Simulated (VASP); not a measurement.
# MnSb (Fm-3m) in VASP: single point with PBEsol

Aim: the single point of MnSb with PBEsol.

Everything below comes from runs of VASP 6.6.1. Logs are shortened: lines on timing, memory, paths and dates and some standing lists are left out, and cuts for length are marked.

## (1) The cell of the first run

It takes space group Fm-3m (No. 225, cubic). The conventional cell has a = 5.590 Å, b = 5.590 Å, c = 5.590 Å, α = 90.00°, β = 90.00°, γ = 90.00°. Mn (site symmetry m-3m) has 6 Sb at 2.80 Å within 3.7 Å. Sb (site symmetry m-3m) has 6 Mn at 2.80 Å within 3.7 Å.

## (2) Single point, PBEsol, collinear spin, ferromagnetic start

Input file INCAR:

```
PREC     = Accurate       # precision mode
ENCUT    = 500            # plane-wave cutoff, eV
EDIFF    = 1E-6           # SCF threshold, eV
ISMEAR   = -1             # smearing method
SIGMA    = 0.1            # smearing width, eV
LREAL    = False          # projectors in reciprocal space
LASPH    = True           # aspherical terms in the spheres
NELM     = 200            # most SCF steps
ALGO     = Normal         # electronic algorithm
ISIF     = 2              # what is computed and relaxed
LWAVE    = False          # write WAVECAR
LCHARG   = False          # write CHGCAR
ISPIN    = 2              # spin polarisation
MAGMOM   = 4 0            # initial moments
LORBIT   = 11             # projections on sites
LMAXMIX  = 4              # l up to which the mixer works
GGA      = PS             # functional
NBANDS   = 20             # bands
GGA_COMPAT= False
```

Input file KPOINTS:

```
Automatic mesh
0
Gamma
  6 6 6
```

Input file POSCAR:

```
MnSb
1.0
    0.0000000000      2.7950160000      2.7950160000
    2.7950160000      0.0000000000      2.7950160000
    2.7950160000      2.7950160000      0.0000000000
Mn Sb
1 1
Direct
    0.0000000000      0.0000000000      0.0000000000
    0.5000000000      0.5000000000      0.5000000000
```

Potentials or basis: VASP PAW PBE potentials, release 64 (Mn_pv, Sb).

Command:

```sh
$ cat potpaw_PBE.64/Mn_pv/POTCAR potpaw_PBE.64/Sb/POTCAR > POTCAR
$ mpirun -np 1 vasp_std > vasp.out
```

OUTCAR:

```text
PREC = Accurate
   ENCUT = 500
   EDIFF = 1E-6
   ISMEAR = -1
   LREAL = False
   LASPH = True
   NELM = 200
   ISIF = 2
   ISPIN = 2
   LORBIT = 11
   GGA = PS

 ion  position               nearest neighbor table
   1  0.000  0.000  0.000-   2 2.80   2 2.80   2 2.80   2 2.80   2 2.80   2 2.80
   2  0.500  0.500  0.500-   1 2.80   1 2.80   1 2.80   1 2.80   1 2.80   1 2.80

  LATTYP: Found a face centered cubic cell.
 ALAT       =     5.5900320000

  Lattice vectors:

 A1 = (   0.0000000000,   2.7950160000,   2.7950160000)
 A2 = (   2.7950160000,   0.0000000000,   2.7950160000)
 A3 = (   2.7950160000,   2.7950160000,   0.0000000000)

Analysis of symmetry for initial positions (statically):
=====================================================================
 Subroutine PRICEL returns:
 Original cell was already a primitive cell.

 Routine SETGRP: Setting up the symmetry group for a
 face centered cubic supercell.

 Subroutine GETGRP returns: Found 48 space group operations
 (whereof 48 operations were pure point group operations)
 out of a pool of 48 trial point group operations.

The static configuration has the point symmetry O_h .

Analysis of symmetry for dynamics (positions and initial velocities):
=====================================================================
 Subroutine PRICEL returns:
 Original cell was already a primitive cell.

 Routine SETGRP: Setting up the symmetry group for a
 face centered cubic supercell.

 Subroutine GETGRP returns: Found 48 space group operations
 (whereof 48 operations were pure point group operations)
 out of a pool of 48 trial point group operations.

The dynamic configuration has the point symmetry O_h .

Analysis of structural, dynamic, and magnetic symmetry:
=====================================================================
 Subroutine PRICEL returns:
 Original cell was already a primitive cell.

 Routine SETGRP: Setting up the symmetry group for a
 face centered cubic supercell.

 Subroutine GETGRP returns: Found 48 space group operations
 (whereof 48 operations were pure point group operations)
 out of a pool of 48 trial point group operations.

The overall configuration has the point symmetry O_h .

 Subroutine INISYM returns: Found 48 space group operations
 (whereof 48 operations are pure point group operations),
 and found     1 'primitive' translations

----------------------------------------------------------------------------------------

                                     Primitive cell

  volume of cell :      43.6700

  direct lattice vectors                    reciprocal lattice vectors
     0.000000000  2.795016000  2.795016000    -0.178889853  0.178889853  0.178889853
     2.795016000  0.000000000  2.795016000     0.178889853 -0.178889853  0.178889853
     2.795016000  2.795016000  0.000000000     0.178889853  0.178889853 -0.178889853

  length of vectors
     3.952749534  3.952749534  3.952749534     0.309846314  0.309846314  0.309846314

  position of ions in fractional coordinates (direct lattice)
     0.000000000  0.000000000  0.000000000
     0.500000000  0.500000000  0.500000000

  ion indices of the primitive-cell ions
   primitive index   ion index
                 1           1
                 2           2

----------------------------------------------------------------------------------------

 KPOINTS: Automatic mesh

Automatic generation of k-mesh.
 Grid dimensions read from file:
 generate k-points for:    6    6    6

 Generating k-lattice:

  Cartesian coordinates                     Fractional coordinates (reciprocal lattice)
    -0.029814975  0.029814975  0.029814975     0.166666667  0.000000000  0.000000000
     0.029814975 -0.029814975  0.029814975     0.000000000  0.166666667  0.000000000
     0.029814975  0.029814975 -0.029814975     0.000000000  0.000000000  0.166666667

  Length of vectors
     0.051641052  0.051641052  0.051641052

  Shift w.r.t. Gamma in fractional coordinates (k-lattice)
     0.000000000  0.000000000  0.000000000

 Subroutine IBZKPT returns following result:
 ===========================================

 Found     16 irreducible k-points:

 Following reciprocal coordinates:
            Coordinates               Weight
  0.000000  0.000000  0.000000      1.000000
  0.166667  0.000000  0.000000      8.000000
  0.333333  0.000000  0.000000      8.000000
  0.500000  0.000000  0.000000      4.000000
  0.166667  0.166667  0.000000      6.000000
  0.333333  0.166667  0.000000     24.000000
[... 8 lines left out ...]
 -0.333333  0.333333  0.166667     24.000000
 -0.333333  0.500000  0.166667     12.000000
   k-points           NKPTS =     16   k-points in BZ     NKDIM =     16   number of bands    NBANDS=     20
   number of dos      NEDOS =    301   number of ions     NIONS =      2
   total plane-waves  NPLWV =  27000
   dimension x,y,z NGX =    30 NGY =   30 NGZ =   30
   dimension x,y,z NGXF=    60 NGYF=   60 NGZF=   60
   ions per type =               1   1
   NGX,Y,Z   is equivalent  to a cutoff of  12.62, 12.62, 12.62 a.u.
   NGXF,Y,Z  is equivalent  to a cutoff of  25.23, 25.23, 25.23 a.u.
 SYSTEM =  unknown system
   PREC   = accura    normal or accurate (medium, high low for compatibility)
   ISTART =      0    job   : 0-new  1-cont  2-samecut
   ICHARG =      2    charge: 1-file 2-atom 10-const
   ISPIN  =      2    spin polarized calculation?
   LNONCOLLINEAR =      F non collinear calculations
   LSORBIT =      F    spin-orbit coupling
   LASPH  =      T    aspherical Exc in radial PAW
   ENCUT  =  500.0 eV  36.75 Ry    6.06 a.u.   7.21  7.21  7.21*2*pi/ulx,y,z
   NELM   =    200;   NELMIN=  2; NELMDL= -5     # of ELM steps
   EDIFF  = 0.1E-05   stopping-criterion for ELM
   LREAL  =      F    real-space projection
   EDIFFG = 0.1E-04   stopping-criterion for IOM
   NSW    =      0    number of steps for IOM
   IBRION =     -1    ionic relax: 0-MD 1-quasi-New 2-CG
   NFREE  =      0    steps in history (QN), initial steepest desc. (CG)
   ISIF   =      2    stress and relaxation
   ISYM   =      2    0-nonsym 1-usesym 2-fastsym
   POTIM  = 0.5000    time-step for ionic-motion
   TEBEG  =    0.0;   TEEND  =   0.0 temperature during run
   PSTRESS=    0.0 pullay stress
   NELECT =      18.0000    total number of electrons
   NUPDOWN=      -1.0000    fix difference up-down
   EMIN   =  10.00;   EMAX   =-10.00  energy-range for DOS
   EFERMI =   0.00;   METHOD = LEGACY
   ISMEAR =    -1;   SIGMA  =   0.10  broadening in eV -4-tet -1-fermi 0-gaus
   EFERMI_NEDOS =   21; number of points for ismear=-14 and -15
   IALGO  =     38    algorithm
   IMIX   =      4    mixing-type and parameters
     AMIX     =   0.40;   BMIX     =  1.00
     AMIX_MAG =   1.60;   BMIX_MAG =  1.00
  volume/ion in A,a.u.               =      21.83       147.35
  Fermi-wavevector in a.u.,A,eV,Ry     =   1.218348  2.302344 20.196106  1.484372
  Thomas-Fermi vector in A             =   2.353638
   LORBIT       =     11    0 simple, 1 ext, 2 COOP (PROOUT), +10 PAW based schemes
   GGA     = PS    functional components
   LHFCALC =     F    Hartree Fock is set to
   AEXX    =    0.0000 exact exchange contribution
   IVDW    =     0    specifies the selected vdW correction
   LEPSILON=     F    determine dielectric tensor
   LRPA    =     F    only Hartree local field effects (RPA)
 spin polarized calculation
  energy-cutoff  :      500.00
  volume of cell :       43.67
 maximum number of plane-waves:      1125
 NGX is ok and might be reduce to    30

 number of electron      17.9999988 magnetization       3.7711948

 Free energy of the ion-electron system (eV)
  ---------------------------------------------------
  ext. energy  EPLUGINS =         0.00000000
  ---------------------------------------------------
  free energy    TOTEN  =       -13.80988846 eV

  energy without entropy =      -13.77993077  energy(sigma->0) =      -13.79490961

 E-fermi :   7.4360     XC(G=0): -10.7046

 val. band max:        7.4121322559   @ k =   0.1667   0.1667   0.0000
 cond. band min:       7.4365619940   @ k =   0.5000   0.3333   0.0000
 fundamental gap:      0.0244297380
 Fermi energy:         7.4360143391

 spin component 1

 k-point     1 :       0.0000    0.0000    0.0000
  band No.  band energies     occupation
      1     -42.6207      1.00000
      2     -42.6206      1.00000
      3     -42.6206      1.00000
      4      -4.0829      1.00000
      5       4.4571      1.00000
      6       4.4571      1.00000
[... 12 lines left out ...]
     19      16.9437      0.00000
     20      16.9437      0.00000
[... 323 lines left out ...]
 k-point    16 :      -0.3333    0.5000    0.1667
  band No.  band energies     occupation
      1     -42.6233      1.00000
      2     -42.6224      1.00000
      3     -42.6218      1.00000
      4      -1.4649      1.00000
      5       3.0306      1.00000
      6       3.6652      1.00000
[... 12 lines left out ...]
     19      22.2492      0.00000
     20      23.2145      0.00000
 Fermi energy:         7.4360143391

 spin component 2

 k-point     1 :       0.0000    0.0000    0.0000
  band No.  band energies     occupation
      1     -38.7796      1.00000
      2     -38.7796      1.00000
      3     -38.7796      1.00000
      4      -3.9770      1.00000
      5       7.6258      0.13036
      6       7.6258      0.13035
[... 12 lines left out ...]
     19      17.8642      0.00000
     20      17.8642      0.00000
[... 323 lines left out ...]
 k-point    16 :      -0.3333    0.5000    0.1667
  band No.  band energies     occupation
      1     -38.7831      1.00000
      2     -38.7819      1.00000
      3     -38.7811      1.00000
      4      -1.4071      1.00000
      5       3.3382      1.00000
      6       4.5649      1.00000
[... 12 lines left out ...]
     19      22.1428      0.00000
     20      23.5014      0.00000

------------------------ aborting loop because EDIFF is reached ----------------------------------------

  FORCE on cell =-STRESS in cart. coord.  units (eV):
  Direction    XX          YY          ZZ          XY          YZ          ZX
  --------------------------------------------------------------------------------------
  -------------------------------------------------------------------------------------
  Total       -1.2418300     -1.2418300     -1.2418300      0.0000000     -0.0000000     -0.0000000
  in kB      -45.5606423    -45.5606423    -45.5606423      0.0000000     -0.0000000     -0.0000000
  external PRESSURE =     -45.5606423 kB  Pullay stress =       0.0000000 kB

 VOLUME and BASIS-vectors are now :
 -----------------------------------------------------------------------------
  energy-cutoff  :      500.00
  volume of cell :       43.67
      direct lattice vectors                 reciprocal lattice vectors
     0.000000000  2.795016000  2.795016000    -0.178889853  0.178889853  0.178889853
     2.795016000  0.000000000  2.795016000     0.178889853 -0.178889853  0.178889853
     2.795016000  2.795016000  0.000000000     0.178889853  0.178889853 -0.178889853

 POSITION                                       TOTAL-FORCE (eV/Angst)
 -----------------------------------------------------------------------------------
      0.00000      0.00000      0.00000         0.000000      0.000000     -0.000000
      2.79502      2.79502      2.79502        -0.000000      0.000000      0.000000
 -----------------------------------------------------------------------------------
    total drift:                               -0.000000      0.000000      0.000000

  FREE ENERGIE OF THE ION-ELECTRON SYSTEM (eV)
  ---------------------------------------------------
  free  energy   TOTEN  =       -13.8098884567 eV

  energy  without entropy=      -13.7799307650  energy(sigma->0) =      -13.79490961

 total charge

# of ion       s       p       d       tot
------------------------------------------
    1        0.282   6.185   4.998  11.464
    2        1.144   1.290   0.036   2.469
--------------------------------------------------
tot          1.426   7.475   5.033  13.933

 magnetization (x)

# of ion       s       p       d       tot
------------------------------------------
    1        0.070   0.033   3.604   3.708
    2        0.011  -0.129   0.010  -0.108
--------------------------------------------------
tot          0.081  -0.095   3.614   3.600
```

It took 47 s on 1 thread of Intel Xeon 8259CL, shared host; peak memory 0.16 GiB.

Results:

| Item | Value |
| --- | --- |
| Free energy | -13.8099 eV |
| Pressure | -4.6 GPa |
| Net moment | 3.77 μB per cell |
| Site moments | Mn +3.71; Sb -0.11 μB |
| Valence electrons inside the program's atomic spheres | Mn 11.46; Sb 2.47 |

Levels at points of the mesh, in eV from the Fermi level:
Spin up:
```tsv
k point	band 9	band 10	band 11	band 12	band 13	band 14
(0.00, 0.00, 0.00)	-2.75	1.31	1.31	1.31	4.94	8.09
(0.50, 0.00, 0.00)	-2.60	-2.27	2.75	2.75	3.98	4.85
(0.50, 0.50, 0.00)	-2.49	-1.69	-1.50	-1.50	0.93	4.84
```
Spin down:
| k point | band 4 | band 5 | band 6 | band 7 | band 8 | band 9 | band 10 | band 11 |
| --- | --- | --- | --- | --- | --- | --- | --- | --- |
| (0.00, 0.00, 0.00) | -11.41 | 0.19 | 0.19 | 0.24 | 0.24 | 0.24 | 1.35 | 1.35 |
| (0.50, 0.00, 0.00) | -9.34 | -5.51 | -1.80 | -1.80 | 0.91 | 0.91 | 1.10 | 4.17 |
| (0.50, 0.50, 0.00) | -8.97 | -4.52 | -1.35 | -1.35 | -0.72 | 0.50 | 0.98 | 1.18 |

Caveat: the cell stands under tension; the PAW data sets were made with another functional, which shifts forces and pressure a little; spin-orbit coupling is left out, which moves the levels of the heavy elements; a cell with one magnetic atom can't hold antiferromagnetic order, which such compounds often take.
